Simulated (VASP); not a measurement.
Write the native input for VASP 6.6.1 that does the following.

* Task: single point
* Functional: LDA
* Potentials or basis: VASP PAW LDA potentials, release 64 (Fe)
* Cutoff: 600 eV
* k mesh: 22 × 22 × 22
* Occupations: gaussian, width 0.1 eV
* Spin: collinear spin, ferromagnetic start
* Starting moments: [2.22] μB
* Dipole correction: no
* Further INCAR settings: ALGO = Normal; EDIFF = 1e-06; NBANDS = 14

The structure of Fe lies in POSCAR:

```
Fe
1.0
   -1.3751978384      1.3751978384      1.3751978384
    1.3751978384     -1.3751978384      1.3751978384
    1.3751978384      1.3751978384     -1.3751978384
Fe
1
Direct
    0.0000000000      0.0000000000      0.0000000000
```

These files were run (other wordings do the same):

INCAR

```
SYSTEM = Fe
ALGO = Normal
EDIFF = 1E-6
ENCUT = 600
GGA_COMPAT = .False.
ISIF = 2
ISMEAR = 0
ISPIN = 2
LASPH = .True.
LCHARG = .False.
LMAXMIX = 4
LORBIT = 11
LREAL = .False.
LWAVE = .False.
MAGMOM = 2.22
NBANDS = 14
NELM = 200
PREC = Accurate
SIGMA = 0.1
```

KPOINTS

```
k-points
0
Gamma
  22 22 22
  0 0 0
```

Potentials or basis: VASP PAW LDA potentials, release 64 (Fe).

The run is started by

```sh
$ cat potpaw_LDA.64/Fe/POTCAR > POTCAR
$ mpirun -np 1 vasp_std > vasp.out
```

Results of the run:

The pressure is -1.1 GPa. The net moment is 1.95 μB per cell. The site moments are Fe +1.92 μB. The valence electrons inside the program's atomic spheres are Fe 7.48.

Run time: 54 s on 1 thread of Intel(R) Xeon(R) Processor (Emerald Rapids), on a shared host, peak memory 0.2 GiB.
